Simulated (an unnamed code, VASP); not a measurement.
# Cu in VASP and in the unnamed code

```
Cu
1.0
     0.00000    1.80750    1.80750
     1.80750    0.00000    1.80750
     1.80750    1.80750    0.00000
Cu
1
Direct
  0.00000 0.00000 0.00000
```

Alike in both runs: task relaxation of cell and atoms; functional r2SCAN; dispersion D4; k mesh 14 × 14 × 14; no spin polarisation.

```csv
,VASP,unnamed code
version,VASP 6.6.1,unnamed code
potentials or method,"VASP PAW PBE potentials, release 64 (Cu), cutoff 660 eV","plane waves, PAW"
occupations,"methfessel-paxton of order 1, width 0.1 eV","cold, width 0.1 eV"
valence electrons in the cell,11,19
```

```tsv
	VASP	unnamed code	unnamed code less VASP
relaxed volume (Å³/atom)	11.33	11.29	-0.039
relaxed length of the cell vector where the two differ most in proportion (Å)	2.521	2.518	-0.0029
```

VASP's potentials were made for PBE, not for r2SCAN. VASP's potentials hold 11 valence electrons a cell and the unnamed code's 19, so a difference there can come from the potentials and not from the codes.
